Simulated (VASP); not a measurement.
Wanted: the native input for a VASP 6.6.1 run.

```yaml
Task: relaxation of cell and atoms
Functional: PBEsol
Potentials_or_basis: VASP PAW PBE potentials, release 64 (O, C)
Cutoff: 600 eV
k_mesh: 8 × 8 × 4
Occupations: fermi-dirac, width 0.05 eV
Spin: no spin polarisation
Target_pressure: 10 GPa
Dipole_correction: no
Further_INCAR_settings: ALGO = Normal; EDIFF = 1e-06; IBRION = 2; EDIFFG = -0.01; NSW = 60; ISIF = 3
```

The structure of CO2 lies in POSCAR:

```
CO2
1.0
    2.6359112300     -2.3873781200      0.0000000000
    2.6359112300      2.3873781200      0.0000000000
    0.0000000000      0.0000000000      6.5871749100
O C
4 2
Direct
    0.3065085700      0.6934914300      0.6081566100
    0.6934914300      0.3065085700      0.3918433900
    0.1934914300      0.8065085700      0.1081566100
    0.8065085700      0.1934914300      0.8918433900
    0.5000000000      0.5000000000      0.5000000000
    0.0000000000      0.0000000000      0.0000000000
```

One way to write it, as run:

INCAR

```
SYSTEM = CO2
PREC = Accurate
ENCUT = 600
EDIFF = 1E-6
ISMEAR = -1
SIGMA = 0.05
LREAL = .FALSE.
LASPH = .TRUE.
NELM = 80
ALGO = Normal
ISIF = 3
LWAVE = .FALSE.
LCHARG = .FALSE.
GGA = PS
IBRION = 2
NSW = 60
EDIFFG = -0.01
PSTRESS = 100.0
```

KPOINTS

```
Automatic mesh
0
G
  8 8 4
  0 0 0
```

Potentials or basis: VASP PAW PBE potentials, release 64 (O, C).

Launch:

```sh
$ cat potpaw_PBE.64/O/POTCAR potpaw_PBE.64/C/POTCAR > POTCAR
$ mpirun -np 1 vasp_std > vasp.out
```

It gave:

The relaxed volume is 9.97 Å³/atom and the relaxed cell is a = 3.174 Å, b = 3.174 Å, c = 5.956 Å, α = 90.00°, β = 90.00°, γ = 85.29°. The space group after relaxing (to 0.1 Å) is Cmce (No. 64), the energy change on relaxing (the run minimises the enthalpy) is +88.6 meV/atom and the ionic steps are 41. The pressure after relaxing is 10.0 GPa. The largest force after relaxing is 0.004 eV/Å and the band gap on the k mesh is 5.77 eV (least direct gap 6.85 eV).

Caveat: the cell is relaxed towards a set pressure, so the run minimises the enthalpy, not the energy; the volume moved by over 15 % at a fixed basis, so the end points are rough; this functional lacks dispersion, which holds the molecules together, so the pressure and a relaxed volume are unreliable; the PAW data sets were made with another functional, which shifts forces and pressure a little.

Wall time 44 min on 1 thread of Intel Xeon 8259CL (shared host), peak memory 0.26 GiB.
